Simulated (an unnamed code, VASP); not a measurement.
## Two plane-wave programs on InP

INCAR

```
SYSTEM = InP
PREC = Accurate
ENCUT = 520
EDIFF = 1E-7
ISMEAR = 0
SIGMA = 0.05
LREAL = .False.
LASPH = .True.
NELM = 60
ALGO = Normal
ISIF = 2
LWAVE = .False.
LCHARG = .False.
NBANDS = 16
```

The input KPOINTS:

```
regular mesh
0
Gamma
  12 12 12
  0 0 0
```

The input POSCAR:

```
InP
1.0
    0.0000000000      3.1017643474      2.7473554893
    2.7473554893      0.0000000000      2.7473554893
    2.7473554893      3.1017643474      0.0000000000
In P
1 1
Direct
    0.0000000000      0.0000000000      0.0000000000
    0.7500000000      0.7500000000      0.7500000000
```

Input for the unnamed code:

```yaml
crystal:
  lattice:
    - [0.0, 3.1017643474, 2.7473554893]
    - [2.7473554893, 0.0, 2.7473554893]
    - [2.7473554893, 3.1017643474, 0.0]
  atoms:
    - { symbol: In, position: [0.0, 0.0, 0.0] }
    - { symbol: P, position: [0.75, 0.75, 0.75] }
basis:
  ecutwfc: 420
kpoints:
  mp_grid: { grid: [12, 12, 12] }
hamiltonian:
  xc: lda
  pseudopotentials: { kind: paw, paw: { folder: soft_1 } }
scf:
  occupations: { method: gaussian, width: 0.05 }
output:
  forces: true
  stress: true
  eigenvalues: true
```

Alike in both runs: task single point; functional LDA; k mesh 12 × 12 × 12; occupations gaussian, width 0.05 eV; no spin polarisation.

|  | VASP | unnamed code |
| --- | --- | --- |
| version | VASP 6.6.1 | unnamed code |
| potentials or method | VASP PAW LDA potentials, release 64 (In_d, P), cutoff 520 eV | scalar-relativistic, plane waves, PAW |
| valence electrons in the cell | 18 | 18 |

```tsv
	VASP	unnamed code	unnamed code less VASP
gap on the k mesh at the Fermi level (eV)	0.58	0.55	-0.031
least direct gap on the mesh (eV)	0.58	0.55	-0.031
pressure (GPa)	4.0	4.0	-0.02
traceless stress, the component that is largest in VASP (GPa)	-4.35	-4.36	-0.008
```

LDA's correlation is that of Perdew and Zunger in VASP and of Perdew and Wang (1992) in the unnamed code.

Run times:

- unnamed code: 5.1 s of wall time on 1 thread of an Intel Xeon 6975P-C (Granite Rapids), started by `dft run input.yaml --threads 1 --pin off --max-ram 2048MiB --backend cpu --events-out ev --progress --plain --runs-dir out`.

Each time is that of a single run on a shared host, so it is rough. A time includes anything else that the run computed. The unnamed code was a development build. These times show the scale of the cost.
